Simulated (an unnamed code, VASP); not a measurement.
**SnO2: VASP beside the unnamed code**

The input INCAR:

```
SYSTEM = SnO2
ALGO     = Normal         ! electronic algorithm
EDIFF    = 1E-6           ! SCF threshold, eV
ENCUT    = 520            ! plane-wave cutoff, eV
GGA      = PE             ! functional
ISIF     = 2              ! what is computed and relaxed
ISMEAR   = 0              ! smearing method
LASPH    = .TRUE.         ! aspherical terms in the spheres
LCHARG   = .FALSE.        ! write CHGCAR
LREAL    = .FALSE.        ! projectors in reciprocal space
LWAVE    = .FALSE.        ! write WAVECAR
NBANDS   = 64             ! bands
NELM     = 60             ! most SCF steps
PREC     = Accurate       ! precision mode
SIGMA    = 0.05           ! smearing width, eV
```

File KPOINTS:

```
k-points
0
G
  6 8 3
  0 0 0
```

File POSCAR:

```
SnO2
1.0
    0.0000000000     -4.8277049970      0.0000000000
    0.0000000000      0.0000000000     -3.2379909379
    9.5054099939      0.0000000000      0.0000000000
Sn O
4 8
Direct
    1.0000000000      0.0000000000      0.7127223788
    1.0000000000      0.0000000000      0.2048321352
    0.5000000000      0.5000000000      0.9666675006
    0.5000000000      0.5000000000      0.4587772570
    0.6933949136      0.0000000000      0.8684441108
    0.6933949136      0.0000000000      0.3605538672
    0.1933949136      0.5000000000      0.8109457686
    0.1933949136      0.5000000000      0.3030555250
    0.3066050864      0.0000000000      0.0491104032
    0.3066050864      0.0000000000      0.5570006468
    0.8066050864      0.5000000000      0.1066087455
    0.8066050864      0.5000000000      0.6144989890
```

Input for the unnamed code:

```yaml
crystal:
  lattice:
    - [0.0, -4.827704997, 0.0]
    - [0.0, 0.0, -3.2379909379]
    - [9.5054099939, 0.0, 0.0]
  atoms:
    - { symbol: Sn, position: [1.0, 0.0, 0.7127223788] }
    - { symbol: Sn, position: [1.0, 0.0, 0.2048321352] }
    - { symbol: Sn, position: [0.5, 0.5, 0.9666675006] }
    - { symbol: Sn, position: [0.5, 0.5, 0.458777257] }
    - { symbol: O, position: [0.6933949136, 0.0, 0.8684441108] }
    - { symbol: O, position: [0.6933949136, 0.0, 0.3605538672] }
    - { symbol: O, position: [0.1933949136, 0.5, 0.8109457686] }
    - { symbol: O, position: [0.1933949136, 0.5, 0.303055525] }
    - { symbol: O, position: [0.3066050864, 0.0, 0.0491104032] }
    - { symbol: O, position: [0.3066050864, 0.0, 0.5570006468] }
    - { symbol: O, position: [0.8066050864, 0.5, 0.1066087455] }
    - { symbol: O, position: [0.8066050864, 0.5, 0.614498989] }
basis:
  ecutwfc: 420
kpoints:
  mp_grid: { grid: [6, 8, 3] }
hamiltonian:
  xc: pbe
scf:
  occupations: { method: gaussian, width: 0.05 }
output:
  forces: true
  stress: true
  eigenvalues: true
```

Alike in both runs: task single point; functional PBE; k mesh 6 × 8 × 3; occupations gaussian, width 0.05 eV; no spin polarisation.

|  | VASP | unnamed code |
| --- | --- | --- |
| version | VASP 6.6.1 | unnamed code |
| potentials or method | VASP PAW PBE potentials, release 64 (Sn_d, O) | scalar-relativistic, plane waves, PAW |
| plane-wave cutoff (eV) | 520 | 420 |
| valence electrons in the cell | 104 | 104 |

```csv
,VASP,unnamed code,unnamed code less VASP
gap on the k mesh at the Fermi level (eV),0.73,0.74,+0.012
least direct gap on the mesh (eV),0.73,0.74,+0.012
pressure (GPa),3.7,3.1,-0.62
"traceless stress, the component that is largest in VASP (GPa)",-0.55,-0.55,+0.006
rms of the force components (eV/Å),0.530,0.525,-0.0050
```

Atom by atom the forces differ by 0.009 eV/Å (rms over components). With one functional, cell and mesh, what is left measures potentials, basis and numerics.

Run times:

|  | VASP | unnamed code |
| --- | --- | --- |
| wall time | not given | 7.2 s |
| run on | 1 core | 2 threads |
| processor | Intel Xeon 8259CL | AMD EPYC 9R45 (Zen 5) |
| launch command | `mpirun -np 1 vasp_std > vasp.out` | `dft run input.yaml --threads 2 --pin off --max-ram 5120MiB --backend cpu --events-out ev --progress --plain --runs-dir out` |

Each run was timed once on a shared host, so it is rough. A run may also have computed things that aren't shown. The unnamed code was a development build.
